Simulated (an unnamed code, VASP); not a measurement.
Na: VASP beside the unnamed code

File INCAR:

```
SYSTEM = Na
  PREC = Accurate
  ENCUT = 520
  EDIFF = 1E-7
  ISMEAR = -1
  SIGMA = 0.05
  LREAL = .FALSE.
  LASPH = .TRUE.
  NELM = 80
  ALGO = Normal
  ISIF = 2
  LWAVE = .FALSE.
  LCHARG = .FALSE.
  GGA = PE
  NBANDS = 10
```

The input KPOINTS:

```
regular mesh
0
G
  12 12 12
  0 0 0
```

File POSCAR:

```
Na
1.0
   -2.0751500000      2.1175000000      2.1175000000
    2.1175000000     -2.0751500000      2.1175000000
    2.1175000000      2.1175000000     -2.0751500000
Na
1
Direct
    0.0000000000      0.0000000000      0.0000000000
```

Input for the unnamed code:

```yaml
crystal:
  lattice:
    - [-2.07515, 2.1175, 2.1175]
    - [2.1175, -2.07515, 2.1175]
    - [2.1175, 2.1175, -2.07515]
  atoms:
    - { symbol: Na, position: [0.0, 0.0, 0.0] }
kpoints:
  mp_grid: { grid: [12, 12, 12] }
  band_path:
    path:
      - [0.0, 0.0, 0.0]
      - [0.0, 0.0, 0.5]
      - [-0.5, 0.5, 0.5]
      - [-0.7448729721, 0.2551270279, 0.2551270279]
      - [0.2551270279, 0.2551270279, 0.2551270279]
      - [0.0, 0.0, 0.0]
      - [-0.5, 0.0, 0.5]
    npoints: 5
scf:
  occupations: { method: fermi_dirac, width: 0.05 }
hamiltonian:
  xc: pbe
  pseudopotentials: { kind: all_electron, lapw: { basis_error: 0.00025 } }
output:
  forces: true
  stress: true
  eigenvalues: true
```

Change from the starting cell: equal xy, yz and zx shear strains of +2 %.

Alike in both runs: task single point; functional PBE; k mesh 12 × 12 × 12; occupations fermi-dirac, width 0.05 eV; no spin polarisation.

|  | VASP | unnamed code |
| --- | --- | --- |
| version | VASP 6.6.1 | unnamed code |
| potentials or method | VASP PAW PBE potentials, release 64 (Na_pv), cutoff 520 eV | all-electron LAPW, scalar-relativistic |

```csv
,VASP,unnamed code,unnamed code less VASP
pressure (GPa),-0.2,-0.2,+0.01
"traceless stress, the component that is largest in VASP (GPa)",-0.08,-0.08,+0.001
```

The unnamed code ran all-electron here, and VASP with PAW potentials.

How long it took:

|  | VASP | unnamed code |
| --- | --- | --- |
| wall time | not given | 5 s |
| run on | 1 core | 1 thread |
| processor | Intel Xeon Platinum 8488C (Sapphire Rapids) | AMD EPYC 7B13 (Zen 3) |
| launch command | `mpirun -np 1 vasp_std > vasp.out` | `dft run input.yaml --threads 1 --pin off --max-ram 3072MiB --backend cpu --events-out ev --progress --plain --runs-dir out` |

Each run was timed once on a shared host, so it is rough. A time includes anything else that the run computed. The unnamed code was a development build.
